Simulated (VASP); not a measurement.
TiO2: single point with r2SCAN+D3(BJ)

Crystal: TiO2.

```
CELL_PARAMETERS angstrom
2.77635 -2.77699 0.00000
2.77635 2.77699 0.00000
-2.70196 0.00000 4.92128
ATOMIC_POSITIONS crystal
Ti 0.13411 0.86589 0.25000
Ti 0.86589 0.13411 0.75000
O 0.33122 0.08876 0.66715
O 0.66878 0.91124 0.33285
O 0.91124 0.66878 0.83285
O 0.08876 0.33122 0.16715
```

| Item | Value |
| --- | --- |
| Program | VASP 6.6.1 |
| Task | single point |
| Functional | r2SCAN |
| Dispersion | D3(BJ) |
| Potentials or basis | VASP PAW PBE potentials, release 64 (Ti_sv, O) |
| Cutoff | 520 eV |
| k mesh | 6 × 6 × 4 |
| Occupations | fermi-dirac, width 0.02 eV |
| Spin | no spin polarisation |
| Dipole correction | no |
| Further INCAR settings | ALGO = Normal; EDIFF = 1e-06; NBANDS = 33 |

```yaml
Pressure: -19.8 GPa
Largest_force: 0.600 eV/Å
Band_gap_on_the_k_mesh: 2.26 eV (least direct gap 2.58 eV)
Dispersion_energy_per_atom: -0.097 eV
```

Forces on the atoms (eV/Å):
```
Ti   0.000  0.005  0.000
Ti   0.000 -0.005  0.000
O    0.056 -0.105 -0.588
O   -0.056  0.105  0.588
O   -0.056 -0.105  0.588
O    0.056  0.105 -0.588
```

Stress tensor (GPa, compression positive):
```
-19.55   0.00  -0.78
  0.00 -19.56   0.00
 -0.78   0.00 -20.22
```

Levels at points of the mesh, in eV from the valence-band top:
| k point | band 21 | band 22 | band 23 | band 24 | band 25 | band 26 | band 27 | band 28 |
| --- | --- | --- | --- | --- | --- | --- | --- | --- |
| (0.00, 0.00, 0.00) | -0.82 | -0.78 | -0.40 | -0.39 | 2.26 | 2.86 | 3.77 | 3.78 |
| (0.50, 0.00, 0.00) | -1.69 | -0.99 | -0.81 | -0.65 | 3.25 | 3.37 | 3.37 | 3.59 |
| (0.50, 0.50, 0.00) | -2.04 | -1.78 | -0.02 | 0.00 | 3.24 | 3.27 | 3.49 | 3.80 |
| (0.00, 0.00, 0.50) | -1.28 | -1.28 | -0.16 | -0.16 | 2.55 | 2.55 | 3.63 | 3.63 |
| (0.50, 0.00, 0.50) | -1.71 | -0.99 | -0.80 | -0.65 | 3.12 | 3.44 | 3.48 | 3.49 |
| (0.50, 0.50, 0.50) | -1.91 | -1.91 | -0.02 | -0.02 | 3.26 | 3.26 | 3.65 | 3.65 |

Run time: 15 min on 1 thread of Intel Xeon 8259CL (shared host), peak memory 0.26 GiB.

Caveat: the cell stands under tension; the PAW data sets were made with another functional, which shifts forces and pressure a little. A k mesh can miss the band edges.
